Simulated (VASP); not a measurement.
# Bi2Se3 (R-3m) in VASP: a series of runs

Bi2Se3 is run at these levels: PBE; tasks: single point.

Program: VASP 6.6.1. These are calculated values, not measurements. Logs are shortened: lines on timing, memory, paths and dates and some standing lists are left out, and cuts for length are marked.

## (1) The cell of the first run

The structure is trigonal, space group R-3m (No. 166). The conventional cell has a = 4.292 Å, b = 4.292 Å, c = 32.085 Å, α = 90.00°, β = 90.00°, γ = 120.00°. Bi (site symmetry 3m) has 6 Se at 2.95 to 3.18 Å within 3.9 Å. Se (site symmetry -3m) has 6 Bi at 3.18 Å and 12 Se at 4.29 to 4.37 Å within 4.4 Å. Se (site symmetry 3m) has 3 Bi at 2.95 Å within 3.9 Å.

## (2) Single point, PBE (strain +0.025 along x and y, +0.025 along z)

INCAR

```
SYSTEM = Bi2Se3
PREC     = Accurate       ! precision mode
ENCUT    = 520            ! plane-wave cutoff, eV
EDIFF    = 1E-6           ! SCF threshold, eV
ISMEAR   = 0              ! smearing method
SIGMA    = 0.05           ! smearing width, eV
LREAL    = .False.        ! projectors in reciprocal space
LASPH    = .True.         ! aspherical terms in the spheres
NELM     = 80             ! most SCF steps
ALGO     = Normal         ! electronic algorithm
ISIF     = 2              ! what is computed and relaxed
LWAVE    = .False.        ! write WAVECAR
LCHARG   = .False.        ! write CHGCAR
GGA      = PE             ! functional
NBANDS   = 32             ! bands
```

KPOINTS

```
Automatic mesh
0
Gamma
  6 6 6
  0 0 0
```

POSCAR

```
Bi2Se3
1.0
    2.1459979013      1.2389924660     10.6948803845
   -2.1459979013      1.2389924660     10.6948803845
    0.0000000000     -2.4779849320     10.6948803845
Bi Se
2 3
Direct
    0.3955941725      0.3955941725      0.3955941725
    0.6044058275      0.6044058275      0.6044058275
    0.0000000000      0.0000000000      0.0000000000
    0.2210304535      0.2210304535      0.2210304535
    0.7789695465      0.7789695465      0.7789695465
```

Potentials or basis: VASP PAW PBE potentials, release 64 (Bi_d, Se).

Command:

```
$ cat potpaw_PBE.64/Bi_d/POTCAR potpaw_PBE.64/Se/POTCAR > POTCAR
$ mpirun -np 1 vasp_std > vasp.out
```

OUTCAR:

```text
SYSTEM = Bi2Se3
   PREC = Accurate
   ENCUT = 520
   EDIFF = 1E-6
   ISMEAR = 0
   LREAL = .False.
   LASPH = .True.
   NELM = 80
   ISIF = 2
   GGA = PE

 ion  position               nearest neighbor table
   1  0.396  0.396  0.396-   5 2.95   5 2.95   5 2.95   3 3.18   3 3.18   3 3.18
   2  0.604  0.604  0.604-   4 2.95   4 2.95   4 2.95   3 3.18   3 3.18   3 3.18
   3  0.000  0.000  0.000-   2 3.18   2 3.18   1 3.18   1 3.18   2 3.18   1 3.18
   4  0.221  0.221  0.221-   2 2.95   2 2.95   2 2.95
   5  0.779  0.779  0.779-   1 2.95   1 2.95   1 2.95

  LATTYP: Found a trigonal (rhomboedric) cell.
 ALAT       =    10.9782000238
 COS(alpha) =     0.9235766092

  Lattice vectors:

 A1 = (   2.1459979013,   1.2389924660,  10.6948803845)
 A2 = (  -2.1459979013,   1.2389924660,  10.6948803845)
 A3 = (   0.0000000000,  -2.4779849320,  10.6948803845)

Analysis of symmetry for initial positions (statically):
=====================================================================
 Subroutine PRICEL returns:
 Original cell was already a primitive cell.

 Routine SETGRP: Setting up the symmetry group for a
 trigonal (rhombohedral) supercell.

 Subroutine GETGRP returns: Found 12 space group operations
 (whereof 12 operations were pure point group operations)
 out of a pool of 12 trial point group operations.

The static configuration has the point symmetry D_3d.

Analysis of symmetry for dynamics (positions and initial velocities):
=====================================================================
 Subroutine PRICEL returns:
 Original cell was already a primitive cell.

 Routine SETGRP: Setting up the symmetry group for a
 trigonal (rhombohedral) supercell.

 Subroutine GETGRP returns: Found 12 space group operations
 (whereof 12 operations were pure point group operations)
 out of a pool of 12 trial point group operations.

The dynamic configuration has the point symmetry D_3d.

 Subroutine INISYM returns: Found 12 space group operations
 (whereof 12 operations are pure point group operations),
 and found     1 'primitive' translations

----------------------------------------------------------------------------------------

                                     Primitive cell

  volume of cell :     170.6181

  direct lattice vectors                    reciprocal lattice vectors
     2.145997901  1.238992466 10.694880384     0.232991840  0.134517902  0.031167561
[... 94 lines left out ...]
   EDIFFG = 0.1E-04   stopping-criterion for IOM
   NSW    =      0    number of steps for IOM
   IBRION =     -1    ionic relax: 0-MD 1-quasi-New 2-CG
   NFREE  =      0    steps in history (QN), initial steepest desc. (CG)
   ISIF   =      2    stress and relaxation
   ISYM   =      2    0-nonsym 1-usesym 2-fastsym
   POTIM  = 0.5000    time-step for ionic-motion
   TEBEG  =    0.0;   TEEND  =   0.0 temperature during run
   PSTRESS=    0.0 pullay stress
   NELECT =      48.0000    total number of electrons
   NUPDOWN=      -1.0000    fix difference up-down
   EMIN   =  10.00;   EMAX   =-10.00  energy-range for DOS
   EFERMI =   0.00;   METHOD = LEGACY
   ISMEAR =     0;   SIGMA  =   0.05  broadening in eV -4-tet -1-fermi 0-gaus
   EFERMI_NEDOS =   21; number of points for ismear=-14 and -15
   IALGO  =     38    algorithm
   IMIX   =      4    mixing-type and parameters
     AMIX     =   0.40;   BMIX     =  1.00
     AMIX_MAG =   1.60;   BMIX_MAG =  1.00
  volume/ion in A,a.u.               =      34.12       230.28
  Fermi-wavevector in a.u.,A,eV,Ry     =   1.072705  2.027118 15.656162  1.150695
  Thomas-Fermi vector in A             =   2.208483
   LORBIT       =      0    0 simple, 1 ext, 2 COOP (PROOUT), +10 PAW based schemes
   GGA     = PE    functional components
   LHFCALC =     F    Hartree Fock is set to
   AEXX    =    0.0000 exact exchange contribution
   IVDW    =     0    specifies the selected vdW correction
   LEPSILON=     F    determine dielectric tensor
   LRPA    =     F    only Hartree local field effects (RPA)
 non-spin polarized calculation
 Gauss-broadening in eV      SIGMA  =   0.05
  energy-cutoff  :      520.00
  volume of cell :      170.62
 maximum number of plane-waves:      4618
 NGX is ok and might be reduce to    84

 number of electron      47.9999999 magnetization

 Free energy of the ion-electron system (eV)
  ---------------------------------------------------
  ext. energy  EPLUGINS =         0.00000000
  ---------------------------------------------------
  free energy    TOTEN  =       -20.10593833 eV

  energy without entropy =      -20.10593833  energy(sigma->0) =      -20.10593833

 E-fermi :   2.8588     XC(G=0):  -8.5623

 val. band max:        2.6402307026   @ k =   0.5000   0.5000   0.3333
 cond. band min:       3.3249718232   @ k =   0.0000   0.0000   0.0000
 fundamental gap:      0.6847411206
 Fermi energy:         2.8587856296

 k-point     1 :       0.0000    0.0000    0.0000
  band No.  band energies     occupation
      1     -19.9984      2.00000
      2     -19.9980      2.00000
      3     -19.9980      2.00000
      4     -19.9977      2.00000
      5     -19.9977      2.00000
      6     -19.9969      2.00000
[... 829 lines left out ...]
     31       8.1239      0.00000
     32       9.5920      0.00000

 [... further k-points ...]

------------------------ aborting loop because EDIFF is reached ----------------------------------------

  FORCE on cell =-STRESS in cart. coord.  units (eV):
  Direction    XX          YY          ZZ          XY          YZ          ZX
  --------------------------------------------------------------------------------------
  -------------------------------------------------------------------------------------
  Total       -3.5426151     -3.5426151     -3.3356355     -0.0000000      0.0000000      0.0000000
  in kB      -33.2666764    -33.2666764    -31.3230491     -0.0000000      0.0000000      0.0000000
  external PRESSURE =     -32.6188006 kB  Pullay stress =       0.0000000 kB

 VOLUME and BASIS-vectors are now :
 -----------------------------------------------------------------------------
  energy-cutoff  :      520.00
  volume of cell :      170.62
      direct lattice vectors                 reciprocal lattice vectors
     2.145997901  1.238992466 10.694880384     0.232991840  0.134517902  0.031167561
    -2.145997901  1.238992466 10.694880384    -0.232991840  0.134517902  0.031167561
     0.000000000 -2.477984932 10.694880384     0.000000000 -0.269035803  0.031167561

 POSITION                                       TOTAL-FORCE (eV/Angst)
 -----------------------------------------------------------------------------------
      0.00000      0.00000     12.69250         0.000000      0.000000      0.169391
      0.00000      0.00000     19.39214         0.000000      0.000000     -0.169391
      0.00000      0.00000      0.00000         0.000000      0.000000      0.000000
      0.00000      0.00000      7.09168         0.000000     -0.000000      0.529999
      0.00000      0.00000     24.99296         0.000000     -0.000000     -0.529999
 -----------------------------------------------------------------------------------
    total drift:                               -0.000000     -0.000000      0.000000

  FREE ENERGIE OF THE ION-ELECTRON SYSTEM (eV)
  ---------------------------------------------------
  free  energy   TOTEN  =       -20.1059383336 eV

  energy  without entropy=      -20.1059383336  energy(sigma->0) =      -20.10593833
```

It took 11 min on 1 thread of Intel Xeon 6975P-C (Granite Rapids), shared host; peak memory 1.1 GiB.

What came out:

| Property | Result |
| --- | --- |
| Free energy | -20.1059 eV |
| Pressure | -3.3 GPa |
| Largest force | 0.530 eV/Å |
| Band gap on the k mesh | 0.68 eV (least direct gap 0.70 eV) |

Forces in eV/Å, atoms in the order of the input:
```
Bi   0.000  0.000  0.169
Bi   0.000  0.000 -0.169
Se   0.000  0.000  0.000
Se   0.000  0.000  0.530
Se   0.000  0.000 -0.530
```

Stress tensor (GPa, compression positive):
```
-3.33  0.00  0.00
 0.00 -3.33  0.00
 0.00  0.00 -3.13
```

Caveat: the cell differs from its parent crystal (strain +0.025 along x and y, +0.025 along z); the cell stands under tension; spin-orbit coupling is left out, which moves the levels of the heavy elements.

## (3) Single point, PBE (strain +0.050 along x and y, +0.000 along z)

INCAR

```
SYSTEM = Bi2Se3
PREC = Accurate
ENCUT = 520
EDIFF = 1E-6
ISMEAR = 0
SIGMA = 0.05
LREAL = .FALSE.
LASPH = .TRUE.
NELM = 100
ALGO = Normal
ISIF = 2
LWAVE = .FALSE.
LCHARG = .TRUE.
GGA = PE
LELF = .TRUE.
LVHAR = .TRUE.
NBANDS = 32
```

KPOINTS

```
regular mesh
0
G
  6 6 6
  0 0 0
```

Edit POSCAR of step 2 so:

```diff
@@ -2,5 +2,5 @@
 1.0
-    2.1459979013      1.2389924660     10.6948803845
-   -2.1459979013      1.2389924660     10.6948803845
-    0.0000000000     -2.4779849320     10.6948803845
+    2.1983393135      1.2692117945     10.4340296434
+   -2.1983393135      1.2692117945     10.4340296434
+    0.0000000000     -2.5384235889     10.4340296434
 Bi Se
```

Potentials or basis: VASP PAW PBE potentials, release 64 (Bi_d, Se).

Command:

```
$ cat potpaw_PBE.64/Bi_d/POTCAR potpaw_PBE.64/Se/POTCAR > POTCAR
$ mpirun -np 1 vasp_std > vasp.out
```

OUTCAR:

```text
SYSTEM = Bi2Se3
   PREC = Accurate
   ENCUT = 520
   EDIFF = 1E-6
   ISMEAR = 0
   LREAL = .FALSE.
   LASPH = .TRUE.
   NELM = 100
   ISIF = 2
   GGA = PE

 ion  position               nearest neighbor table
   1  0.396  0.396  0.396-   5 2.98   5 2.98   5 2.98   3 3.20   3 3.20   3 3.20
   2  0.604  0.604  0.604-   4 2.98   4 2.98   4 2.98   3 3.20   3 3.20   3 3.20
   3  0.000  0.000  0.000-   2 3.20   2 3.20   1 3.20   1 3.20   2 3.20   1 3.20
   4  0.221  0.221  0.221-   2 2.98   2 2.98   2 2.98
   5  0.779  0.779  0.779-   1 2.98   1 2.98   1 2.98

  LATTYP: Found a trigonal (rhomboedric) cell.
 ALAT       =    10.7383690063
 COS(alpha) =     0.9161809370

  Lattice vectors:

 A1 = (   2.1983393135,   1.2692117945,  10.4340296434)
 A2 = (  -2.1983393135,   1.2692117945,  10.4340296434)
 A3 = (   0.0000000000,  -2.5384235889,  10.4340296434)

Analysis of symmetry for initial positions (statically):
=====================================================================
 Subroutine PRICEL returns:
 Original cell was already a primitive cell.

[... 175 lines left out ...]
 E-fermi :   2.6308     XC(G=0):  -8.4686

 val. band max:        2.4049787897   @ k =   0.5000   0.5000   0.3333
 cond. band min:       2.9078391054   @ k =   0.0000   0.0000   0.0000
 fundamental gap:      0.5028603157
 Fermi energy:         2.6308095320

 k-point     1 :       0.0000    0.0000    0.0000
  band No.  band energies     occupation
      1     -20.2280      2.00000
      2     -20.2266      2.00000
      3     -20.2174      2.00000
      4     -20.2174      2.00000
      5     -20.2157      2.00000
      6     -20.2157      2.00000
[... 829 lines left out ...]
     31       7.8950      0.00000
     32       9.4346      0.00000

 [... further k-points ...]

------------------------ aborting loop because EDIFF is reached ----------------------------------------

  FORCE on cell =-STRESS in cart. coord.  units (eV):
  Direction    XX          YY          ZZ          XY          YZ          ZX
  --------------------------------------------------------------------------------------
  -------------------------------------------------------------------------------------
  Total       -5.2288625     -5.2288625     -3.1548302     -0.0000000     -0.0000000      0.0000000
  in kB      -47.9607162    -47.9607162    -28.9370620     -0.0000000     -0.0000000      0.0000000
  external PRESSURE =     -41.6194981 kB  Pullay stress =       0.0000000 kB

 VOLUME and BASIS-vectors are now :
 -----------------------------------------------------------------------------
  energy-cutoff  :      520.00
  volume of cell :      174.68
      direct lattice vectors                 reciprocal lattice vectors
     2.198339314  1.269211795 10.434029643     0.227444415  0.131315094  0.031946750
    -2.198339314  1.269211795 10.434029643    -0.227444415  0.131315094  0.031946750
     0.000000000 -2.538423589 10.434029643     0.000000000 -0.262630189  0.031946750

 POSITION                                       TOTAL-FORCE (eV/Angst)
 -----------------------------------------------------------------------------------
      0.00000      0.00000     12.38292         0.000000      0.000000      0.230126
      0.00000      0.00000     18.91916         0.000000     -0.000000     -0.230126
      0.00000      0.00000      0.00000         0.000000      0.000000      0.000000
      0.00000      0.00000      6.91871         0.000000      0.000000      0.537179
      0.00000      0.00000     24.38337         0.000000     -0.000000     -0.537179
 -----------------------------------------------------------------------------------
    total drift:                                0.000000     -0.000000      0.000000

  FREE ENERGIE OF THE ION-ELECTRON SYSTEM (eV)
  ---------------------------------------------------
  free  energy   TOTEN  =       -19.9749978942 eV

  energy  without entropy=      -19.9749978942  energy(sigma->0) =      -19.97499789
```

OSZICAR:

```text
N       E                     dE             d eps       ncg     rms          rms(c)
DAV:   1     0.450187253051E+03    0.45019E+03   -0.22480E+04  2048   0.147E+03
DAV:   2     0.308079233899E+02   -0.41938E+03   -0.40324E+03  2168   0.379E+02
DAV:   3    -0.189488855418E+02   -0.49757E+02   -0.47606E+02  2712   0.143E+02
DAV:   4    -0.209793785063E+02   -0.20305E+01   -0.20223E+01  2208   0.307E+01
DAV:   5    -0.210526840688E+02   -0.73306E-01   -0.73296E-01  2936   0.600E+00    0.495E+00
DAV:   6    -0.199477972058E+02    0.11049E+01   -0.15220E+00  2720   0.820E+00    0.275E+00
DAV:   7    -0.199654124357E+02   -0.17615E-01   -0.39114E-01  2280   0.272E+00    0.159E+00
DAV:   8    -0.199727020308E+02   -0.72896E-02   -0.50199E-02  2480   0.123E+00    0.529E-01
DAV:   9    -0.199744978943E+02   -0.17959E-02   -0.33799E-03  2816   0.458E-01    0.144E-01
DAV:  10    -0.199748561230E+02   -0.35823E-03   -0.88043E-04  2504   0.167E-01    0.725E-02
DAV:  11    -0.199749585339E+02   -0.10241E-03   -0.19427E-04  2320   0.862E-02    0.313E-02
DAV:  12    -0.199749969174E+02   -0.38384E-04   -0.65006E-05  2216   0.435E-02    0.830E-03
DAV:  13    -0.199749978942E+02   -0.97681E-06   -0.48180E-06  2264   0.156E-02
   1 F= -.19974998E+02 E0= -.19974998E+02  d E =-.122657E-11
```

Wall time 6.8 min (1 thread of Intel Xeon 6975P-C (Granite Rapids), shared host); peak memory 0.95 GiB.

Results:

* Free energy: -19.9750 eV
* Pressure: -4.2 GPa
* Largest force: 0.537 eV/Å
* Band gap on the k mesh: 0.50 eV

Forces in eV/Å, atoms in the order of the input:
```
Bi   0.000  0.000  0.230
Bi   0.000  0.000 -0.230
Se   0.000  0.000  0.000
Se   0.000  0.000  0.537
Se   0.000  0.000 -0.537
```

Caveat: the cell differs from its parent crystal (strain +0.050 along x and y, +0.000 along z); the cell stands under tension; spin-orbit coupling is left out, which moves the levels of the heavy elements.
